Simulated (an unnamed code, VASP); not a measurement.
## MgSe: VASP beside the unnamed code

INCAR

```
SYSTEM = MgSe
PREC     = Accurate       ! precision mode
ENCUT    = 600            ! plane-wave cutoff, eV
EDIFF    = 1E-6           ! SCF threshold, eV
ISMEAR   = 0              ! smearing method
SIGMA    = 0.02           ! smearing width, eV
LREAL    = .FALSE.        ! projectors in reciprocal space
LASPH    = .TRUE.         ! aspherical terms in the spheres
NELM     = 120            ! most SCF steps
ALGO     = Normal         ! electronic algorithm
ISIF     = 2              ! what is computed and relaxed
LWAVE    = .FALSE.        ! write WAVECAR
LCHARG   = .FALSE.        ! write CHGCAR
GGA      = PS             ! functional
NBANDS   = 11             ! bands
GGA_COMPAT= .FALSE.
```

The input KPOINTS:

```
regular mesh
0
G
  8 8 8
  0 0 0
```

Contents of POSCAR:

```
MgSe
1.0
    0.0000000000      2.9684991963      2.9684991963
    2.9684991963      0.0000000000      2.9684991963
    2.9684991963      2.9684991963      0.0000000000
Mg Se
1 1
Direct
    0.0000000000      0.0000000000      0.0000000000
    0.2500000000      0.2500000000      0.2500000000
```

Input for the unnamed code:

```yaml
crystal:
  lattice:
    - [0.0, 2.9684991963, 2.9684991963]
    - [2.9684991963, 0.0, 2.9684991963]
    - [2.9684991963, 2.9684991963, 0.0]
  atoms:
    - { symbol: Mg, position: [0.0, 0.0, 0.0] }
    - { symbol: Se, position: [0.25, 0.25, 0.25] }
basis:
  ecutwfc: 420
kpoints:
  mp_grid: { grid: [8, 8, 8] }
  band_path:
    path:
      - [[0.0, 0.0, 0.0], [-0.5, -0.5, 0.0], [-0.375, -0.375, 0.25]]
      - [[-0.375, 0.0, 0.375], [0.0, 0.0, 0.0], [0.0, 0.0, 0.5], [-0.5, -0.25, 0.25], [-0.5, -0.5, 0.0]]
    npoints: 10
hamiltonian:
  xc: pbesol
scf:
  occupations: { method: gaussian, width: 0.02 }
  n_extra_bands: 7
output:
  forces: true
  stress: true
  eigenvalues: true
```

Alike in both runs: task single point; functional PBEsol; k mesh 8 × 8 × 8; occupations gaussian, width 0.02 eV; no spin polarisation.

```csv
,VASP,unnamed code
version,VASP 6.6.1,unnamed code
potentials or method,"VASP PAW PBE potentials, release 64 (Mg, Se), cutoff 600 eV","scalar-relativistic, plane waves, PAW"
valence electrons in the cell,8,26
```

```csv
,VASP,unnamed code,unnamed code less VASP
gap on the k mesh at the Fermi level (eV),2.52,2.52,-0.003
least direct gap on the mesh (eV),2.52,2.52,-0.003
pressure (GPa),0.0,0.0,0.00
```

VASP's potentials were made for PBE, not for PBEsol. VASP's potentials hold 8 valence electrons a cell and the unnamed code's 26, so a difference there can come from the potentials and not from the codes.

How long it took:

|  | VASP | unnamed code |
| --- | --- | --- |
| wall time | not given | 1.3 s |
| run on | 1 core | 2 threads |
| processor | AMD EPYC 9R45 (Zen 5) | Intel Xeon 6975P-C (Granite Rapids) |
| launch command | `mpirun -np 1 vasp_std > vasp.out` | `dft run input.yaml --threads 2 --pin off --max-ram 5120MiB --backend cpu --events-out ev --progress --plain --runs-dir out` |

Each time is that of a single run on a host shared with other jobs, which can slow it. A run may also have computed things that aren't shown. The unnamed code was a development build. These times show the scale of the cost.
